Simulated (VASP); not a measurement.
# C in VASP: a series of runs, part 3 of 3

VASP 6.6.1.

### 5 Single point, PBE

File INCAR:

```
SYSTEM = C
ALGO = Normal ; EDIFF = 1E-7
ENCUT = 520 ; GGA = PE
ISIF = 2 ; ISMEAR = 0
LASPH = .TRUE. ; LCHARG = .FALSE.
LREAL = .FALSE. ; LWAVE = .FALSE.
NBANDS = 16 ; NELM = 100
PREC = Accurate ; SIGMA = 0.1
```

File KPOINTS:

```
k-points
0
G
  24 24 4
  0 0 0
```

File POSCAR:

```
C
1.0
    2.4666502094      0.0000000000      0.0000000000
   -1.2333251047      2.1361817436      0.0000000000
    0.0000000000      0.0000000000     12.0720165271
C
4
Direct
    0.0000000000      0.0000000000      0.2500000000
    0.0000000000      0.0000000000      0.7500000000
    0.3333333333      0.6666666667      0.2500000000
    0.6666666667      0.3333333333      0.7500000000
```

Potentials or basis: VASP PAW PBE potentials, release 64 (C).

On the command line:

```sh
$ cat potpaw_PBE.64/C/POTCAR > POTCAR
$ mpirun -np 1 vasp_std > vasp.out
```

OUTCAR:

```text
SYSTEM = C
   EDIFF = 1E-7
   ENCUT = 520
   GGA = PE
   ISIF = 2
   ISMEAR = 0
   LASPH = .TRUE.
   LREAL = .FALSE.
   NELM = 100
   PREC = Accurate

 ion  position               nearest neighbor table
   1  0.000  0.000  0.250-   3 1.42   3 1.42   3 1.42
   2  0.000  0.000  0.750-   4 1.42   4 1.42   4 1.42
   3  0.333  0.667  0.250-   1 1.42   1 1.42   1 1.42
   4  0.667  0.333  0.750-   2 1.42   2 1.42   2 1.42

  LATTYP: Found a hexagonal cell.
 ALAT       =     2.4666502094
 C/A-ratio  =     4.8940934070

  Lattice vectors:

 A1 = (   2.4666502094,   0.0000000000,   0.0000000000)
 A2 = (  -1.2333251047,   2.1361817436,   0.0000000000)
 A3 = (   0.0000000000,   0.0000000000,  12.0720165271)

Analysis of symmetry for initial positions (statically):
=====================================================================
 Subroutine PRICEL returns:
 Original cell was already a primitive cell.

 Routine SETGRP: Setting up the symmetry group for a
 hexagonal supercell.

 Subroutine GETGRP returns: Found 24 space group operations
 (whereof 12 operations were pure point group operations)
 out of a pool of 24 trial point group operations.

The static configuration has the point symmetry D_3d.
 The point group associated with its full space group is D_6h.

Analysis of symmetry for dynamics (positions and initial velocities):
=====================================================================
 Subroutine PRICEL returns:
 Original cell was already a primitive cell.

 Routine SETGRP: Setting up the symmetry group for a
 hexagonal supercell.

 Subroutine GETGRP returns: Found 24 space group operations
 (whereof 12 operations were pure point group operations)
 out of a pool of 24 trial point group operations.

The dynamic configuration has the point symmetry D_3d.
 The point group associated with its full space group is D_6h.

 Subroutine INISYM returns: Found 24 space group operations
 (whereof 12 operations are pure point group operations),
 and found     1 'primitive' translations

----------------------------------------------------------------------------------------

                                     Primitive cell

  volume of cell :      63.6100

  direct lattice vectors                    reciprocal lattice vectors
     2.466650209  0.000000000  0.000000000     0.405408110  0.234062482  0.000000000
    -1.233325105  2.136181744  0.000000000     0.000000000  0.468124963  0.000000000
     0.000000000  0.000000000 12.072016527     0.000000000  0.000000000  0.082836202

  length of vectors
     2.466650209  2.466650209 12.072016527     0.468124963  0.468124963  0.082836202

  position of ions in fractional coordinates (direct lattice)
     0.000000000  0.000000000  0.250000000
     0.000000000  0.000000000  0.750000000
     0.333333333  0.666666667  0.250000000
     0.666666667  0.333333333  0.750000000

  ion indices of the primitive-cell ions
   primitive index   ion index
                 1           1
                 2           2
                 3           3
                 4           4

----------------------------------------------------------------------------------------

 KPOINTS: k-points

Automatic generation of k-mesh.
 Grid dimensions read from file:
 generate k-points for:   24   24    4

 Generating k-lattice:

  Cartesian coordinates                     Fractional coordinates (reciprocal lattice)
     0.016892005  0.009752603  0.000000000     0.041666667  0.000000000  0.000000000
     0.000000000  0.019505207  0.000000000     0.000000000  0.041666667  0.000000000
     0.000000000  0.000000000  0.020709051     0.000000000  0.000000000  0.250000000

  Length of vectors
     0.019505207  0.019505207  0.020709051

  Shift w.r.t. Gamma in fractional coordinates (k-lattice)
     0.000000000  0.000000000  0.000000000

 Subroutine IBZKPT returns following result:
 ===========================================

 Found    183 irreducible k-points:

 Following reciprocal coordinates:
            Coordinates               Weight
  0.000000  0.000000  0.000000      1.000000
  0.041667 -0.000000  0.000000      6.000000
  0.083333  0.000000  0.000000      6.000000
  0.125000  0.000000  0.000000      6.000000
  0.166667  0.000000  0.000000      6.000000
  0.208333  0.000000  0.000000      6.000000
[... 16 lines left out ...]
  0.416667  0.041667  0.000000     12.000000
  0.458333  0.041667  0.000000     12.000000
 [... further k-points ...]
   k-points           NKPTS =    183   k-points in BZ     NKDIM =    183   number of bands    NBANDS=     16
   number of dos      NEDOS =    301   number of ions     NIONS =      4
   total plane-waves  NPLWV =  29160
   dimension x,y,z NGX =    18 NGY =   18 NGZ =   90
   dimension x,y,z NGXF=    36 NGYF=   36 NGZF=  180
   ions per type =               4
   NGX,Y,Z   is equivalent  to a cutoff of  12.13, 12.13, 12.39 a.u.
   NGXF,Y,Z  is equivalent  to a cutoff of  24.26, 24.26, 24.79 a.u.
 SYSTEM =  C
   PREC   = accura    normal or accurate (medium, high low for compatibility)
   ISTART =      0    job   : 0-new  1-cont  2-samecut
   ICHARG =      2    charge: 1-file 2-atom 10-const
   ISPIN  =      1    spin polarized calculation?
   LNONCOLLINEAR =      F non collinear calculations
   LSORBIT =      F    spin-orbit coupling
   LASPH  =      T    aspherical Exc in radial PAW
   ENCUT  =  520.0 eV  38.22 Ry    6.18 a.u.   4.59  4.59 22.45*2*pi/ulx,y,z
   NELM   =    100;   NELMIN=  2; NELMDL= -5     # of ELM steps
   EDIFF  = 0.1E-06   stopping-criterion for ELM
   LREAL  =      F    real-space projection
   EDIFFG = 0.1E-05   stopping-criterion for IOM
   NSW    =      0    number of steps for IOM
   IBRION =     -1    ionic relax: 0-MD 1-quasi-New 2-CG
   NFREE  =      0    steps in history (QN), initial steepest desc. (CG)
   ISIF   =      2    stress and relaxation
   ISYM   =      2    0-nonsym 1-usesym 2-fastsym
   POTIM  = 0.5000    time-step for ionic-motion
   TEBEG  =    0.0;   TEEND  =   0.0 temperature during run
   PSTRESS=    0.0 pullay stress
   NELECT =      16.0000    total number of electrons
   NUPDOWN=      -1.0000    fix difference up-down
   EMIN   =  10.00;   EMAX   =-10.00  energy-range for DOS
   EFERMI =   0.00;   METHOD = LEGACY
   ISMEAR =     0;   SIGMA  =   0.10  broadening in eV -4-tet -1-fermi 0-gaus
   EFERMI_NEDOS =   21; number of points for ismear=-14 and -15
   IALGO  =     38    algorithm
   IMIX   =      4    mixing-type and parameters
     AMIX     =   0.40;   BMIX     =  1.00
     AMIX_MAG =   1.60;   BMIX_MAG =  1.00
  volume/ion in A,a.u.               =      15.90       107.32
  Fermi-wavevector in a.u.,A,eV,Ry     =   1.033411  1.952863 14.530175  1.067938
  Thomas-Fermi vector in A             =   2.167656
   LORBIT       =      0    0 simple, 1 ext, 2 COOP (PROOUT), +10 PAW based schemes
   GGA     = PE    functional components
   LHFCALC =     F    Hartree Fock is set to
   AEXX    =    0.0000 exact exchange contribution
   IVDW    =     0    specifies the selected vdW correction
   LEPSILON=     F    determine dielectric tensor
   LRPA    =     F    only Hartree local field effects (RPA)
 non-spin polarized calculation
 Gauss-broadening in eV      SIGMA  =   0.10
  energy-cutoff  :      520.00
  volume of cell :       63.61
 maximum number of plane-waves:      1742
   NGX =  9   NGY =  9   NGZ = 45

 number of electron      15.9999994 magnetization

 Free energy of the ion-electron system (eV)
  ---------------------------------------------------
  ext. energy  EPLUGINS =         0.00000000
  ---------------------------------------------------
  free energy    TOTEN  =       -36.90225210 eV

  energy without entropy =      -36.90146897  energy(sigma->0) =      -36.90186054

 E-fermi :   0.7271     XC(G=0):  -6.7472

 val. band max:        0.7271365778   @ k =   0.3333   0.3333   0.0000
 cond. band min:       0.7271552708   @ k =   0.3333   0.3333   0.2500
 fundamental gap:      0.0000186930
 Fermi energy:         0.7271497043

 k-point     1 :       0.0000    0.0000    0.0000
  band No.  band energies     occupation
      1     -18.7893      2.00000
      2     -18.7886      2.00000
      3      -6.8986      2.00000
      4      -6.8708      2.00000
      5      -2.3194      2.00000
      6      -2.3194      2.00000
[... 8 lines left out ...]
     15       9.0275      0.00000
     16       9.2288      0.00000
[... 419 lines left out ...]
 k-point    24 :       0.4583    0.0417    0.0000
  band No.  band energies     occupation
      1     -13.6905      2.00000
      2     -13.6903      2.00000
      3     -12.3009      2.00000
      4     -12.3007      2.00000
      5      -5.8205      2.00000
      6      -5.8205      2.00000
[... 8 lines left out ...]
     15      11.9981      0.00000
     16      12.9778      0.00000

 [... further k-points ...]
[... 5 lines left out ...]
  --------------------------------------------------------------------------------------
  -------------------------------------------------------------------------------------
  Total        0.1378731      0.1378731     -0.0279514      0.0000000      0.0000000      0.0000000
  in kB        3.4726780      3.4726780     -0.7040255      0.0000000      0.0000000      0.0000000
  external PRESSURE =       2.0804435 kB  Pullay stress =       0.0000000 kB

 VOLUME and BASIS-vectors are now :
 -----------------------------------------------------------------------------
  energy-cutoff  :      520.00
  volume of cell :       63.61
      direct lattice vectors                 reciprocal lattice vectors
     2.466650209  0.000000000  0.000000000     0.405408110  0.234062482  0.000000000
    -1.233325105  2.136181744  0.000000000     0.000000000  0.468124963  0.000000000
     0.000000000  0.000000000 12.072016527     0.000000000  0.000000000  0.082836202

 POSITION                                       TOTAL-FORCE (eV/Angst)
 -----------------------------------------------------------------------------------
      0.00000      0.00000      3.01800         0.000000     -0.000000     -0.000000
      0.00000      0.00000      9.05401        -0.000000      0.000000     -0.000000
     -0.00000      1.42412      3.01800         0.000000     -0.000000      0.000000
      1.23333      0.71206      9.05401        -0.000000      0.000000     -0.000000
 -----------------------------------------------------------------------------------
    total drift:                                0.000000      0.000000      0.000000

  FREE ENERGIE OF THE ION-ELECTRON SYSTEM (eV)
  ---------------------------------------------------
  free  energy   TOTEN  =       -36.9022521020 eV

  energy  without entropy=      -36.9014689688  energy(sigma->0) =      -36.90186054
```

OSZICAR:

```text
N       E                     dE             d eps       ncg     rms          rms(c)
DAV:   1     0.652470768922E+02    0.65247E+02   -0.71106E+03  5880   0.849E+02
DAV:   2    -0.338732502218E+02   -0.99120E+02   -0.88489E+02  8296   0.194E+02
DAV:   3    -0.393573312327E+02   -0.54841E+01   -0.54361E+01  7200   0.463E+01
DAV:   4    -0.394382696772E+02   -0.80938E-01   -0.80827E-01  8072   0.668E+00
DAV:   5    -0.394402180075E+02   -0.19483E-02   -0.19473E-02  7392   0.983E-01    0.892E+00
DAV:   6    -0.376051125969E+02    0.18351E+01   -0.13701E+00  7392   0.678E+00    0.524E+00
DAV:   7    -0.368966469918E+02    0.70847E+00   -0.18921E+00  7056   0.800E+00    0.141E+00
DAV:   8    -0.369007163608E+02   -0.40694E-02   -0.69137E-02  7240   0.147E+00    0.269E-01
DAV:   9    -0.369005736999E+02    0.14266E-03   -0.17399E-03  7592   0.269E-01    0.151E-01
DAV:  10    -0.369023461714E+02   -0.17725E-02   -0.23921E-03  5992   0.249E-01    0.674E-02
DAV:  11    -0.369023003437E+02    0.45828E-04   -0.21490E-04  7656   0.834E-02    0.254E-02
DAV:  12    -0.369022542697E+02    0.46074E-04   -0.18933E-05  6264   0.323E-02    0.736E-03
DAV:  13    -0.369022517157E+02    0.25540E-05   -0.33819E-06  7344   0.116E-02    0.191E-03
DAV:  14    -0.369022519308E+02   -0.21505E-06   -0.11934E-07  6808   0.268E-03    0.865E-04
DAV:  15    -0.369022520994E+02   -0.16860E-06   -0.35144E-08  5800   0.129E-03    0.994E-05
DAV:  16    -0.369022521020E+02   -0.25695E-08   -0.34002E-09  4424   0.434E-04
   1 F= -.36902252E+02 E0= -.36901861E+02  d E =-.783133E-03
```

Run time: 4.4 min. Hardware: 1 thread of AMD EPYC 7R13, shared host; peak memory 0.26 GiB.

Results:

| Item | Value |
| --- | --- |
| Free energy | -36.9023 eV |
| Pressure | 0.2 GPa |
| Band gap on the k mesh | zero (filled and empty bands touch) |

Levels at points of the mesh, in eV from the Fermi level:
```
           k point  band 6  band 7  band 8  band 9  band 10  band 11
(0.00, 0.00, 0.00)   -3.05   -3.05   -3.05    2.68     4.01     5.37
(0.50, 0.00, 0.00)   -6.42   -2.36   -2.36    1.67     1.68     7.36
(0.00, 0.00, 0.50)   -3.05   -3.05   -3.05    3.14     3.14     6.90
(0.50, 0.00, 0.50)   -6.42   -2.36   -2.36    1.68     1.68     7.36
```

Caveat: this functional lacks dispersion, which binds layers or chains, so the pressure and a relaxed spacing across them are unreliable.

### 6 Single point, PBE, collinear spin

File INCAR:

```
  ALGO = Normal
  EDIFF = 1E-6
  ENCUT = 520
  GGA = PE
  ISIF = 2
  ISMEAR = 0
  ISPIN = 2
  LASPH = True
  LCHARG = False
  LORBIT = 11
  LREAL = False
  LWAVE = False
  MAGMOM = 1 1 1 1
  NBANDS = 20
  NELM = 150
  PREC = Accurate
  SIGMA = 0.1
```

File KPOINTS:

```
k-points
0
Gamma
  12 12 2
```

File POSCAR:

```
C
1.0
    2.4669762428      0.0000000000      0.0000000000
   -1.2334881214      2.1364640968      0.0000000000
    0.0000000000      0.0000000000     12.0778543202
C
4
Direct
    0.0000000000      0.0000000000      0.2500000000
    0.0000000000      0.0000000000      0.7500000000
    0.3333333333      0.6666666667      0.2500000000
    0.6666666667      0.3333333333      0.7500000000
```

Potentials or basis: VASP PAW PBE potentials, release 64 (C).

On the command line:

```sh
$ cat potpaw_PBE.64/C/POTCAR > POTCAR
$ mpirun -np 1 vasp_std > vasp.out
```

It took 2.6 min on 1 thread of AMD EPYC 7R13, shared host; peak memory 0.22 GiB.

It converged, with:

```
Free energy                                           : -36.8916 eV
Pressure                                              : 0.2 GPa
Band gap on the k mesh                                : zero (filled and empty bands touch)
Net moment                                            : 0.00 μB per cell
Valence electrons inside the program's atomic spheres : C 2.65
```

Stress tensor (GPa, compression positive):
```
 0.30  0.00  0.00
 0.00  0.30  0.00
 0.00  0.00 -0.07
```

Levels at points of the mesh, in eV from the Fermi level:
Spin up:
```
           k point  band 4  band 5  band 6  band 7  band 8  band 9  band 10  band 11  band 12  band 13
(0.00, 0.00, 0.00)   -7.60   -3.05   -3.05   -3.05   -3.05    2.68     4.01     5.37     8.30     8.30
(0.50, 0.00, 0.00)  -13.23   -6.42   -6.42   -2.36   -2.35    1.67     1.68     7.35     7.35    10.54
(0.00, 0.00, 0.50)   -7.61   -3.05   -3.05   -3.05   -3.05    3.14     3.14     6.90     6.90     8.30
(0.50, 0.00, 0.50)  -13.23   -6.42   -6.42   -2.36   -2.36    1.68     1.68     7.35     7.35    10.91
```
Spin down:
```csv
k point,band 4,band 5,band 6,band 7,band 8,band 9,band 10,band 11,band 12,band 13
"(0.00, 0.00, 0.00)",-7.60,-3.05,-3.05,-3.05,-3.05,2.68,4.01,5.37,8.30,8.30
"(0.50, 0.00, 0.00)",-13.23,-6.42,-6.42,-2.36,-2.35,1.67,1.68,7.35,7.35,10.54
"(0.00, 0.00, 0.50)",-7.61,-3.05,-3.05,-3.05,-3.05,3.14,3.14,6.90,6.90,8.30
"(0.50, 0.00, 0.50)",-13.23,-6.42,-6.42,-2.36,-2.36,1.68,1.68,7.35,7.35,10.91
```

Caveat: this functional lacks dispersion, which binds layers or chains, so the pressure and a relaxed spacing across them are unreliable.

### 7 Overview

```csv
task,spin,cell,k mesh,cutoff (eV),gap on the mesh (eV),pressure (GPa)
single point,off,"a = 2.467, b = 2.467, c = 12.078 Å, angles 90.0, 90.0, 120.0°, 4 atoms, atomic positions A",12 × 12 × 2,520,none,0.2
single point,off,"a = 2.467, b = 2.467, c = 12.078 Å, angles 90.0, 90.0, 120.0°, 4 atoms, atomic positions B",8 × 8 × 2,520,-,0.2
relaxation of cell and atoms,off,"relaxed from a = 2.467, b = 2.467, c = 12.078 Å, angles 90.0, 90.0, 120.0°, 4 atoms, atomic positions A",12 × 12 × 2,600,none,-0.1
single point,off,"a = 2.467, b = 2.467, c = 12.072 Å, angles 90.0, 90.0, 120.0°, 4 atoms, atomic positions A",24 × 24 × 4,520,none,0.2
single point,collinear,"a = 2.467, b = 2.467, c = 12.078 Å, angles 90.0, 90.0, 120.0°, 4 atoms, atomic positions A",12 × 12 × 2,520,none,0.2
```

Alike in all rows: level PBE; potentials or basis VASP PAW PBE potentials, release 64 (C); smearing gaussian 0.1 eV.

Caveats: this functional lacks dispersion, which binds layers or chains, so the pressure and a relaxed spacing across them are unreliable; the relaxation moved the vacuum too, so the length across it says nothing of the material (at least some runs).

Absolute energies hang on the potentials; compare differences alone.
